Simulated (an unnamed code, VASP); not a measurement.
**CrAgC4N4 in VASP and in the unnamed code**

```
Cr Ag C N
1.0
     6.05496    0.00000    0.00000
     0.00000    6.05496    0.00000
     0.00000    0.00000    6.05496
Cr Ag C N
1 1 4 4
Direct
  0.50000 0.50000 0.50000
  0.00000 0.00000 0.00000
  0.20515 0.20515 0.20515
  0.20515 0.79485 0.79485
  0.79485 0.20515 0.79485
  0.79485 0.79485 0.20515
  0.31770 0.31770 0.31770
  0.31770 0.68230 0.68230
  0.68230 0.31770 0.68230
  0.68230 0.68230 0.31770
```

Alike in both runs: functional PBE; k mesh 6 × 6 × 6; occupations gaussian, width 0.1 eV; collinear spin.

The unnamed code relaxed the structure, and its values are those at the end. VASP's run is a single point on that final structure, the one shown.

|  | VASP | unnamed code |
| --- | --- | --- |
| version | VASP 6.6.1 | unnamed code |
| potentials or method | VASP PAW PBE potentials, release 64 (Cr_pv, Ag, C, N) | scalar-relativistic, plane waves, PAW |
| plane-wave cutoff (eV) | 520 | 420 |
| valence electrons in the cell | 59 | 69 |

The unnamed code gave:

* gap on the k mesh at the Fermi level (eV): none
* pressure (GPa): 0.0
* rms of the force components (eV/Å): 0.001
* net moment per atom (μB): 0.30
* size of the moment on the site where the two differ most (μB): 2.20

Question: Estimate VASP's values.

Answer: gap on the k mesh at the Fermi level (eV): none; pressure (GPa): 0.3; rms of the force components (eV/Å): 0.161; net moment per atom (μB): 0.30; size of the moment on the site where the two differ most (μB): 2.67.

Site moments also hang on the region over which each program counts them. A gap of «none» marks a metal or a gap that the smearing closes. VASP's potentials hold 59 valence electrons a cell and the unnamed code's 69, so a difference there can come from the potentials and not from the codes.

Noted on VASP's run: the standard files for N, O and F lose accuracy on very short bonds.

How long it took:

|  | VASP | unnamed code |
| --- | --- | --- |
| wall time | not given | 125 s |
| run on | 1 core | 1 thread |
| processor | Intel Xeon 8259CL | Intel Xeon Platinum 8488C (Sapphire Rapids) |
| launch command | `mpirun -np 1 vasp_std > vasp.out` | `dft run input.yaml --threads 1 --pin off --max-ram 2560MiB --backend cpu --events-out ev --progress --plain --runs-dir out` |

Each run was timed once on a shared host, so it is rough. The unnamed code's time covers its whole relaxation, of 4 steps. The unnamed code was a development build.
